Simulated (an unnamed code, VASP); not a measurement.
**One calculation of Sc, two programs**

Contents of POSCAR:

```
Sc
1.0
   -1.8364908376      1.8364908376      1.8364908376
    1.8364908376     -1.8364908376      1.8364908376
    1.8364908376      1.8364908376     -1.8364908376
Sc
1
Direct
    0.0000000000      0.0000000000      0.0000000000
```

INCAR.step1

```
  PREC = Accurate
  ENCUT = 550
  ISMEAR = 0
  SIGMA = 0.05
  LREAL = False
  LASPH = True
  NELM = 120
  NBANDS = 12
  GGA = PE
  ALGO = Normal
  EDIFF = 1E-5
  LWAVE = True
  LCHARG = False
  GGA_COMPAT = False
```

Contents of INCAR.step2:

```
  PREC = Accurate
  ENCUT = 550
  EDIFF = 1E-6
  ISMEAR = 0
  SIGMA = 0.05
  LREAL = False
  LASPH = True
  NELM = 120
  ALGO = Normal
  ISIF = 2
  LWAVE = False
  LCHARG = False
  METAGGA = R2SCAN
  LMIXTAU = True
  NBANDS = 12
  ISTART = 1
  GGA_COMPAT = False
```

KPOINTS

```
Automatic mesh
0
Gamma
  16 16 16
```

Input for the unnamed code:

```yaml
crystal:
  lattice:
    - [-1.8364908376, 1.8364908376, 1.8364908376]
    - [1.8364908376, -1.8364908376, 1.8364908376]
    - [1.8364908376, 1.8364908376, -1.8364908376]
  atoms:
    - { symbol: Sc, position: [0.0, 0.0, 0.0] }
basis:
  ecutwfc: 500
  ecutrho_ratio: 4
kpoints:
  mp_grid: { grid: [16, 16, 16] }
hamiltonian:
  xc: r2scan
scf:
  occupations: { method: gaussian, width: 0.05 }
output:
  forces: true
  stress: true
  eigenvalues: true
```

Alike in both runs: task single point; functional r2SCAN; k mesh 16 × 16 × 16; occupations gaussian, width 0.05 eV; no spin polarisation.

```csv
,VASP,unnamed code
version,VASP 6.6.1,unnamed code
potentials or method,"VASP PAW PBE potentials, release 64 (Sc_sv)","scalar-relativistic, plane waves, PAW"
plane-wave cutoff (eV),550,500
valence electrons in the cell,11,11
```

```tsv
	VASP	unnamed code	unnamed code less VASP
pressure (GPa)	0.9	0.7	-0.20
```

VASP's potentials were made for PBE, not for r2SCAN.
